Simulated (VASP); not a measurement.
# SmTa3Cl2 (P4mm) in VASP: relaxation of cell and atoms with PBE

Aim: the relaxation of cell and atoms of SmTa3Cl2 with PBE.

Everything below comes from runs of VASP 6.6.1. Logs are shortened: lines on timing, memory, paths and dates and some standing lists are left out, and cuts for length are marked.

### Step 1. The cell of the first run

Symmetry: P4mm, No. 99, tetragonal system. The conventional cell has a = 3.605 Å, b = 3.605 Å, c = 9.011 Å, α = 90.00°, β = 90.00°, γ = 90.00°. Within 3.9 Å of Sm (site symmetry 4mm) lie 5 Ta at 2.97 to 3.00 Å and 5 Cl at 3.02 to 3.03 Å and 4 Sm at 3.61 Å. Within 3.8 Å of Ta (site symmetry 4mm) lie 5 Cl at 2.90 to 2.94 Å and 9 Ta at 2.97 to 3.61 Å. Within 3.9 Å of Ta (site symmetry 4mm) lie 5 Cl at 2.96 to 3.14 Å and 4 Sm at 2.97 Å and 5 Ta at 2.97 to 3.61 Å. Within 3.8 Å of Ta (site symmetry 4mm) lie 5 Cl at 2.89 to 2.98 Å and 8 Ta at 2.97 to 3.61 Å and 1 Sm at 3.00 Å. Cl (site symmetry 4mm) has 6 Ta at 2.89 to 3.14 Å and 4 Sm at 3.02 Å and 4 Cl at 3.61 Å within 3.8 Å. Cl (site symmetry 4mm) has 9 Ta at 2.94 to 2.98 Å and 1 Sm at 3.03 Å and 4 Cl at 3.61 Å within 3.9 Å.

The cell was generated, and may not be a known phase.

### Step 2. Relaxation of cell and atoms, PBE

INCAR reads:

```
  ALGO = Normal
  EDIFF = 1E-7
  EDIFFG = -0.08
  ENCUT = 500
  GGA = PE
  GGA_COMPAT = F
  IBRION = 2
  ISIF = 3
  ISMEAR = 0
  LASPH = T
  LCHARG = F
  LMAXMIX = 6
  LREAL = F
  LWAVE = F
  NELM = 200
  NELMIN = 4
  NSW = 36
  PREC = Accurate
  SIGMA = 0.2
```

KPOINTS reads:

```
k-points
0
Gamma
  5 5 2
```

POSCAR reads:

```
SmTa3Cl2
1.0
    3.6050467700      0.0000000000      0.0000000000
    0.0000000000      3.6050467700      0.0000000000
    0.0000000000      0.0000000000      9.0110016700
Sm Ta Cl
1 3 2
Direct
    0.5000000000      0.5000000000      0.1681570900
    0.0000000000      0.0000000000      0.6666517900
    0.0000000000      0.0000000000      0.3367099800
    0.5000000000      0.5000000000      0.8357843200
    0.0000000000      0.0000000000      0.9879831100
    0.5000000000      0.5000000000      0.5047156800
```

Potentials or basis: VASP PAW PBE potentials, release 64 (Sm_3, Ta_pv, Cl), 4f in core.

Run with:

```sh
cat potpaw_PBE.64/Sm_3/POTCAR potpaw_PBE.64/Ta_pv/POTCAR potpaw_PBE.64/Cl/POTCAR > POTCAR
mpirun -np 1 vasp_std > vasp.out
```

OUTCAR:

```text
EDIFF = 1E-7
   EDIFFG = -0.08
   ENCUT = 500
   GGA = PE
   IBRION = 2
   ISIF = 3
   ISMEAR = 0
   LASPH = T
   LREAL = F
   NELM = 200
   NELMIN = 4
   NSW = 36
   PREC = Accurate

 ion  position               nearest neighbor table
   1  0.500  0.500  0.168-   3 2.97   3 2.97   3 2.97   3 2.97   4 3.00   5 3.02   5 3.02   5 3.02
                             5 3.02   6 3.03
   2  0.000  0.000  0.667-   5 2.90   6 2.94   6 2.94   6 2.94   6 2.94   4 2.97   4 2.97   4 2.97
                             4 2.97   3 2.97
   3  0.000  0.000  0.337-   6 2.96   6 2.96   6 2.96   6 2.96   1 2.97   1 2.97   1 2.97   1 2.97
                             2 2.97
   4  0.500  0.500  0.836-   5 2.89   5 2.89   5 2.89   5 2.89   2 2.97   2 2.97   2 2.97   2 2.97
                             6 2.98   1 3.00
   5  0.000  0.000  0.988-   4 2.89   4 2.89   4 2.89   4 2.89   2 2.90   1 3.02   1 3.02   1 3.02
                             1 3.02
   6  0.500  0.500  0.505-   2 2.94   2 2.94   2 2.94   2 2.94   3 2.96   3 2.96   3 2.96   3 2.96
                             4 2.98   1 3.03

  LATTYP: Found a simple tetragonal cell.
 ALAT       =     3.6050467700
 C/A-ratio  =     2.4995519462

  Lattice vectors:

 A1 = (   3.6050467700,   0.0000000000,   0.0000000000)
 A2 = (   0.0000000000,   3.6050467700,   0.0000000000)
 A3 = (   0.0000000000,   0.0000000000,   9.0110016700)

Analysis of symmetry for initial positions (statically):
=====================================================================
 Subroutine PRICEL returns:
 Original cell was already a primitive cell.

 Routine SETGRP: Setting up the symmetry group for a
 simple tetragonal supercell.

 Subroutine GETGRP returns: Found  8 space group operations
 (whereof  8 operations were pure point group operations)
 out of a pool of 16 trial point group operations.

The static configuration has the point symmetry C_4v.

Analysis of symmetry for dynamics (positions and initial velocities):
=====================================================================
 Subroutine PRICEL returns:
 Original cell was already a primitive cell.

 Routine SETGRP: Setting up the symmetry group for a
 simple tetragonal supercell.

 Subroutine GETGRP returns: Found  8 space group operations
 (whereof  8 operations were pure point group operations)
 out of a pool of 16 trial point group operations.

The dynamic configuration has the point symmetry C_4v.

 Subroutine INISYM returns: Found  8 space group operations
 (whereof  8 operations are pure point group operations),
 and found     1 'primitive' translations

----------------------------------------------------------------------------------------

[... 107 lines left out ...]
     AMIX_MAG =   1.60;   BMIX_MAG =  1.00
  volume/ion in A,a.u.               =      19.52       131.72
  Fermi-wavevector in a.u.,A,eV,Ry     =   1.295247  2.447662 22.826009  1.677664
  Thomas-Fermi vector in A             =   2.426779
   LORBIT       =      0    0 simple, 1 ext, 2 COOP (PROOUT), +10 PAW based schemes
   GGA     = PE    functional components
   LHFCALC =     F    Hartree Fock is set to
   AEXX    =    0.0000 exact exchange contribution
   IVDW    =     0    specifies the selected vdW correction
   LEPSILON=     F    determine dielectric tensor
   LRPA    =     F    only Hartree local field effects (RPA)
 conjugate gradient relaxation of ions
 non-spin polarized calculation
 Gauss-broadening in eV      SIGMA  =   0.20
  energy-cutoff  :      500.00
  volume of cell :      117.11
 maximum number of plane-waves:      3001
 NGX is ok and might be reduce to    28
   NGX = 13   NGY = 13   NGZ = 33

--------------------------------------- Ionic step        1  -------------------------------------------

 number of electron      58.0000008 magnetization

 Free energy of the ion-electron system (eV)
  ---------------------------------------------------
  ext. energy  EPLUGINS =         0.00000000
  ---------------------------------------------------
  free energy    TOTEN  =       -39.50771303 eV

  energy without entropy =      -39.35791250  energy(sigma->0) =      -39.43281277

------------------------ aborting loop because EDIFF is reached ----------------------------------------

  FORCE on cell =-STRESS in cart. coord.  units (eV):
  Direction    XX          YY          ZZ          XY          YZ          ZX
  --------------------------------------------------------------------------------------
  -------------------------------------------------------------------------------------
  Total       -1.1726761     -1.1726761     10.2697561      0.0000000      0.0000000      0.0000000
  in kB      -16.0433027    -16.0433027    140.4998418      0.0000000      0.0000000      0.0000000
  external PRESSURE =      36.1377455 kB  Pullay stress =       0.0000000 kB
[... 101 lines left out ...]
  FREE ENERGIE OF THE ION-ELECTRON SYSTEM (eV)
  ---------------------------------------------------
  free  energy   TOTEN  =       -41.6996434498 eV

  energy  without entropy=      -41.5879669176  energy(sigma->0) =      -41.64380518

 E-fermi :   4.4239     XC(G=0): -10.3782

 val. band max:        4.4134683466   @ k =   0.2000   0.0000   0.0000
 cond. band min:       4.4304612982   @ k =   0.4000   0.0000   0.5000
 fundamental gap:      0.0169929516
 Fermi energy:         4.4239153338

 k-point     1 :       0.0000    0.0000    0.0000
  band No.  band energies     occupation
      1     -37.4362      2.00000
      2     -30.9700      2.00000
      3     -30.9700      2.00000
      4     -30.8104      2.00000
      5     -29.7958      2.00000
      6     -29.7958      2.00000
[... 433 lines left out ...]
     33       6.3455      0.00000
     34       6.3719      0.00000

[... ionic steps 4 to 29 ...]

--------------------------------------- Ionic step       30  -------------------------------------------

 number of electron      58.0000007 magnetization

------------------------ aborting loop because EDIFF is reached ----------------------------------------
[... 75 lines left out ...]
--------------------------------------- Ionic step       32  -------------------------------------------

 number of electron      57.9999993 magnetization

 Free energy of the ion-electron system (eV)
  ---------------------------------------------------
  ext. energy  EPLUGINS =         0.00000000
  ---------------------------------------------------
  free energy    TOTEN  =       -43.07386517 eV

  energy without entropy =      -43.00546121  energy(sigma->0) =      -43.03966319

 E-fermi :   4.7961     XC(G=0): -10.5420

 val. band max:        4.7903462121   @ k =   0.4000   0.4000   0.5000
 cond. band min:       4.8727116195   @ k =   0.4000   0.4000   0.0000
 fundamental gap:      0.0823654074
 Fermi energy:         4.7961369992

 k-point     1 :       0.0000    0.0000    0.0000
  band No.  band energies     occupation
      1     -36.2487      2.00000
      2     -30.1039      2.00000
      3     -30.0704      2.00000
      4     -30.0598      2.00000
      5     -30.0598      2.00000
      6     -29.8657      2.00000
[... 466 lines left out ...]
  FREE ENERGIE OF THE ION-ELECTRON SYSTEM (eV)
  ---------------------------------------------------
  free  energy   TOTEN  =       -43.0738651718 eV

  energy  without entropy=      -43.0054612081  energy(sigma->0) =      -43.03966319

 reached required accuracy - stopping structural energy minimisation
```

It took 13 min on 1 thread of Intel Xeon Platinum 8559C (Emerald Rapids), shared host; peak memory 0.26 GiB.

What came out:

```yaml
Free_energy: -43.0739 eV
Relaxed_volume: 22.77 Å³/atom
Relaxed_cell: a = 3.176 Å, b = 3.176 Å, c = 13.545 Å, α = 90.00°, β = 90.00°, γ = 90.00°
Space_group_after_relaxing_to_0.1_Å: P4mm (No. 99)
Energy_gained_by_relaxing: 594.4 meV/atom
Ionic_steps: 32
Pressure_after_relaxing: 0.1 GPa
Largest_force_after_relaxing: 0.034 eV/Å
Band_gap_on_the_k_mesh: zero (bands 29 and 30 overlap by 0.88 eV)
```

Forces in eV/Å, atoms in the order of the input:
```
Sm   0.000  0.000  0.020
Ta   0.000  0.000  0.016
Ta   0.000  0.000 -0.021
Ta   0.000  0.000  0.034
Cl   0.000  0.000 -0.020
Cl   0.000  0.000 -0.029
```

Step by step:
```
step  energy change (eV)  largest force (eV/Å)  pressure (GPa)  volume (Å³)
   1              0.0000                3.2021            3.61       117.11
   2             -1.4771                2.2064           -2.67       124.40
   3             -2.1919                1.1039           -6.61       131.39
   4             -1.8690                1.6915           -6.55       144.37
   5             -2.3422                0.7491           -7.41       136.03
   6             -1.7812                4.6441           15.73       116.27
   7             -2.6793                1.5726           -0.73       127.90
   8             -2.9392                0.8650            0.67       124.12
   9             -2.9551                0.9287            1.16       123.13
  10             -2.9568                1.1085            2.17       121.15
  11             -3.1664                1.3382           -0.81       125.08
  12             -3.1930                1.6451           -1.76       126.60
  13             -3.3399                0.7870            1.60       125.67
  14             -3.3441                0.7898            2.31       125.49
  15             -3.4179                0.6948            0.87       129.34
  16             -3.4350                0.6377           -0.04       132.25
  17             -3.4684                0.4325           -0.57       132.73
  18             -3.4958                0.3866           -1.54       133.74
  19             -3.5112                0.2773           -0.35       132.44
  20             -3.5128                0.2820            0.18       131.89
  21             -3.5171                0.2339            0.23       131.97
  22             -3.5272                0.1566            0.41       132.22
  23             -3.5342                0.2473            0.79       132.71
  24             -3.5377                0.2565            0.41       133.31
  25             -3.5403                0.2792           -0.46       134.76
  26             -3.5446                0.2468           -0.44       135.01
  27             -3.5543                0.1627           -0.39       135.74
  28             -3.5590                0.2336           -0.21       137.19
  29             -3.5597                0.1583           -0.27       136.76
  30             -3.5635                0.1309            0.28       136.30
  31             -3.5638                0.1645            0.47       136.14
  32             -3.5662                0.0338            0.10       136.64
```

Final structure:
```cif
data_structure
_symmetry_space_group_name_H-M 'P 1'
_symmetry_Int_Tables_number 1
_cell_length_a 3.1761
_cell_length_b 3.1761
_cell_length_c 13.5448
_cell_angle_alpha 90.000
_cell_angle_beta 90.000
_cell_angle_gamma 90.000
_cell_volume 136.64
loop_
_atom_site_label
_atom_site_type_symbol
_atom_site_fract_x
_atom_site_fract_y
_atom_site_fract_z
_atom_site_occupancy
Sm1 Sm 0.50000 0.50000 0.17052 1
Ta1 Ta 0.00000 0.00000 0.68794 1
Ta2 Ta 0.00000 0.00000 0.34905 1
Ta3 Ta 0.50000 0.50000 0.80180 1
Cl1 Cl 0.00000 0.00000 0.03017 1
Cl2 Cl 0.50000 0.50000 0.46052 1
```

Caveat: the volume moved by over 15 % at a fixed basis, so the end points are rough; spin-orbit coupling is left out, which moves the levels of the heavy elements; the 4f electrons are frozen in the core, so they carry no moment and show no levels; the run has no spin polarisation; the relaxation stopped at a loose force limit of 0.08 eV/Å, so its end isn't a converged minimum.

The gap in the log of VASP goes by the Fermi energy; the results here count the filled bands.